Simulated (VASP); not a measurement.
The system is CdO2.

```
CELL_PARAMETERS angstrom
0.00000 2.66000 2.66000
2.66000 0.00000 2.66000
2.66000 2.66000 0.00000
ATOMIC_POSITIONS crystal
Cd 0.00000 0.00000 0.00000
O 0.25000 0.25000 0.25000
O 0.75000 0.75000 0.75000
```

* Program: VASP 6.6.1
* Task: relaxation of cell and atoms
* Functional: PBE
* Potentials or basis: VASP PAW PBE potentials, release 64 (Cd, O)
* Cutoff: 600 eV
* k mesh: 7 × 7 × 7
* Occupations: fermi-dirac, width 0.1 eV
* Spin: no spin polarisation

At the start: pressure 3.9 GPa; volume 12.55 Å³/atom.

Q: How do energy, volume and symmetry change on relaxing?

A: Over 3 steps the energy falls by 5.1 meV/atom and the volume is 12.98 Å³/atom (+3.5 %); space group Fm-3m (No. 225, to 0.1 Å) before and after.

The path:
```
step  energy change (eV)  largest force (eV/Å)  pressure (GPa)  volume (Å³)
   1              0.0000                0.0000            3.92        37.64
   2             -0.0142                0.0000           -1.01        39.34
   3             -0.0154                0.0000            0.01        38.95
```

Final structure:
```xyz
3
Lattice="0.0000 2.6904 2.6904 2.6904 0.0000 2.6904 2.6904 2.6904 0.0000" Properties=species:S:1:pos:R:3 pbc="T T T"
Cd    0.0000    0.0000    0.0000
O     1.3452    1.3452    1.3452
O     4.0357    4.0357    4.0357
```

Run time: the PBE cell relaxation behind this (3 atoms in its input) took 37 s on one MPI rank of AMD EPYC 7R43 (Zen 3). Command: `mpirun -np 1 vasp_std > vasp.out`. The host was shared with other jobs, which can slow a run.
